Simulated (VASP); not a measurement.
Crystal: CsCl (CsCl type).

```xyz
2
Lattice="4.2000 0.0000 0.0000 0.0000 4.2000 0.0000 0.0000 0.0000 4.2000" Properties=species:S:1:pos:R:3 pbc="T T T"
Cs    0.0346    0.0346    0.0346
Cl    2.1000    2.1000    2.1000
```

Base run:

```yaml
Program: VASP 6.6.1
Functional: PBE0
Potentials_or_basis: VASP PAW PBE potentials, release 64 (Cs_sv, Cl)
Cutoff: 520 eV
k_mesh: 4 × 4 × 4
Occupations: fermi-dirac, width 0.05 eV
Spin: no spin polarisation
```

Its results: band gap on the k mesh 7.05 eV; pressure -0.4 GPa; largest force 0.035 eV/Å.

Q: The run is repeated on the same cell with these changes: functional from PBE0 to HSE06. What comes out?

A: Band gap on the k mesh 6.32 eV; pressure -0.3 GPa; largest force 0.036 eV/Å.

Caveats: the PAW data sets were made with another functional, which shifts forces and pressure a little; spin-orbit coupling is left out, which moves the levels of the heavy elements.

Wall time of the runs with 2 atoms in the input: PBE0 single point, 2.5 min; HSE06 single point, 2.6 min. They ran on one MPI rank of Intel Xeon 6975P-C (Granite Rapids). Each time covers all that its run computed. The hosts were shared with other jobs, which can slow a run.
